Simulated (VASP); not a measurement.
**NaCl: single point with r2SCAN+rVV10**

The system is NaCl.

```xyz
2
Lattice="0.0000 2.7835 2.7835 2.7835 0.0000 2.7835 2.7835 2.7835 0.0000" Properties=species:S:1:pos:R:3 pbc="T T T"
Na    0.0000    0.0000    0.0000
Cl    2.7835    2.7835    2.7835
```

```json
{"Program": "VASP 6.6.1", "Task": "single point", "Functional": "r2SCAN", "Dispersion": "rVV10", "Potentials or basis": "VASP PAW PBE potentials, release 64 (Na_pv, Cl)", "Cutoff": "550 eV", "k mesh": "12 × 12 × 12", "Occupations": "gaussian, width 0.02 eV", "Spin": "no spin polarisation"}
```

```json
{
 "Pressure": "-0.1 GPa",
 "Band gap on the k mesh": "6.00 eV"
}
```

Levels at points of the mesh, in eV from the valence-band top:
```tsv
k point	band 4	band 5	band 6	band 7	band 8	band 9	band 10	band 11
(0.00, 0.00, 0.00)	-13.32	0.00	0.00	0.00	6.00	11.74	11.74	11.74
(0.50, 0.00, 0.00)	-12.93	-2.06	-0.30	-0.30	7.94	11.82	11.82	11.87
(0.50, 0.50, 0.00)	-12.88	-1.81	-0.65	-0.65	8.50	8.50	12.42	16.18
```

It took 3.8 min on 1 thread of Intel(R) Xeon(R) Processor (Emerald Rapids), on a shared host, peak memory 0.3 GiB.

Caveat: the PAW data sets were made with another functional, which shifts forces and pressure a little. A k mesh can miss the band edges.
